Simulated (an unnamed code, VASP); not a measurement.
**Two plane-wave programs on Mg2B6Pt**

The input INCAR:

```
PREC = Accurate ; ENCUT = 600
EDIFF = 1E-6 ; ISMEAR = 0
SIGMA = 0.1 ; LREAL = False
LASPH = True ; NELM = 60
ALGO = Fast ; ISIF = 3
LWAVE = False ; LCHARG = False
GGA = PE ; IBRION = 2
NSW = 100 ; EDIFFG = -0.01
```

The input KPOINTS:

```
Automatic mesh
0
Gamma
  12 12 12
```

Contents of POSCAR:

```
Mg2B6Pt
1.0
    2.8789389228      1.6621561620      4.2805398643
   -2.8789389228      1.6621561620      4.2805398643
    0.0000000000     -3.3243123241      4.2805398643
Mg B Pt
2 6 1
Direct
    0.2897496003      0.2897496003      0.2897496003
    0.7102503997      0.7102503997      0.7102503997
    0.1370870696      0.8629129304      0.5000000000
    0.5000000000      0.1370870696      0.8629129304
    0.8629129304      0.5000000000      0.1370870696
    0.8629129304      0.1370870696      0.5000000000
    0.5000000000      0.8629129304      0.1370870696
    0.1370870696      0.5000000000      0.8629129304
    0.5000000000      0.5000000000      0.5000000000
```

Input for the unnamed code:

```yaml
crystal:
  lattice:
    - [2.8789389228, 1.662156162, 4.2805398643]
    - [-2.8789389228, 1.662156162, 4.2805398643]
    - [0.0, -3.3243123241, 4.2805398643]
  atoms:
    - { symbol: Mg, position: [0.2897496003, 0.2897496003, 0.2897496003] }
    - { symbol: Mg, position: [0.7102503997, 0.7102503997, 0.7102503997] }
    - { symbol: B, position: [0.1370870696, 0.8629129304, 0.5] }
    - { symbol: B, position: [0.5, 0.1370870696, 0.8629129304] }
    - { symbol: B, position: [0.8629129304, 0.5, 0.1370870696] }
    - { symbol: B, position: [0.8629129304, 0.1370870696, 0.5] }
    - { symbol: B, position: [0.5, 0.8629129304, 0.1370870696] }
    - { symbol: B, position: [0.1370870696, 0.5, 0.8629129304] }
    - { symbol: Pt, position: [0.5, 0.5, 0.5] }
basis:
  ecutwfc: 420
kpoints:
  mp_grid: { grid: [12, 12, 12] }
hamiltonian:
  xc: pbe
scf:
  occupations: { method: gaussian, width: 0.1 }
output:
  forces: true
  stress: true
  eigenvalues: true
  write_density: true
  write_potential: true
  elf: true
  volumetric_format: npy
relax:
  adjacent_minimum: "off"
  f_tol: 0.01
  max_steps: 80
  cell: { stress_tol: 0.05 }
```

Alike in both runs: task relaxation of cell and atoms; functional PBE; k mesh 12 × 12 × 12; occupations gaussian, width 0.1 eV; no spin polarisation.

```csv
,VASP,unnamed code
version,VASP 6.6.1,unnamed code
potentials or method,"VASP PAW PBE potentials, release 64 (Mg, B, Pt)","scalar-relativistic, plane waves, PAW"
plane-wave cutoff (eV),600,420
valence electrons in the cell,32,56
```

|  | VASP | unnamed code | unnamed code less VASP |
| --- | --- | --- | --- |
| gap on the k mesh at the Fermi level, each at its own relaxed structure (eV) | none | none | - |
| relaxed volume (Å³/atom) | 13.65 | 13.68 | +0.030 |
| relaxed length of the cell vector where the two differ most in proportion (Å) | 5.421 | 5.427 | +0.0064 |

A gap of «none» marks a metal or a gap that the smearing closes. VASP's potentials hold 32 valence electrons a cell and the unnamed code's 56, so a difference there can come from the potentials and not from the codes.

Neither program's run includes spin-orbit coupling.

Time and hardware:

|  | unnamed code | VASP |
| --- | --- | --- |
| wall time | 171 s | not given |
| run on | 1 thread | 1 core |
| processor | Arm Neoverse V2 | AMD EPYC 9755 |
| launch command | `dft run input.yaml --threads 1 --pin off --max-ram 2560MiB --backend cpu --events-out ev --progress --plain --runs-dir out` | `mpirun -np 1 vasp_std > vasp.out` |

Each run was timed once on a host shared with other jobs, which can slow it. The unnamed code's time covers its whole relaxation, of 4 steps. The unnamed code was a development build. These times show the scale of the cost.
